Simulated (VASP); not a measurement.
## BAsH2: single point with PBE+D3(BJ)

The system is BAsH2, a slab with vacuum.

```xyz
4
Lattice="3.3990 0.0000 0.0000 -1.6995 2.9436 0.0000 0.0000 0.0000 32.0000" Properties=species:S:1:pos:R:3 pbc="T T T"
B     0.0000    1.9624   16.3224
As    1.6995    0.9812   15.6844
H     0.0000    1.9624   17.6122
H     1.6995    0.9812   14.0532
```

- Program: VASP 6.6.1
- Task: single point
- Functional: PBE
- Dispersion: D3(BJ)
- Potentials or basis: VASP PAW PBE potentials, release 64 (B, As, H)
- Cutoff: 420 eV
- k mesh: 9 × 9 × 1
- Occupations: gaussian, width 0.02 eV
- Spin: no spin polarisation
- Dipole correction: yes
- Further INCAR settings: ALGO = Normal; EDIFF = 1e-06; NBANDS = 13; NELMDL = -8

```yaml
Largest_force: 1.460 eV/Å
Band_gap_on_the_k_mesh: 3.24 eV (least direct gap 3.27 eV)
Dispersion_energy_per_atom: -0.093 eV
```

Forces on the atoms (eV/Å):
```
B    0.000  0.000  0.851
As   0.000  0.000 -0.747
H    0.000  0.000 -1.460
H    0.000  0.000  1.356
```

Levels at points of the mesh, in eV from the valence-band top:
| k point | band 3 | band 4 | band 5 | band 6 | band 7 | band 8 |
| --- | --- | --- | --- | --- | --- | --- |
| (0.00, 0.00, 0.00) | -2.63 | 0.00 | 0.00 | 3.27 | 3.93 | 4.60 |

Wall time 61 s on 1 thread of Intel Xeon 8481C, with other jobs on the host, peak memory 0.37 GiB.
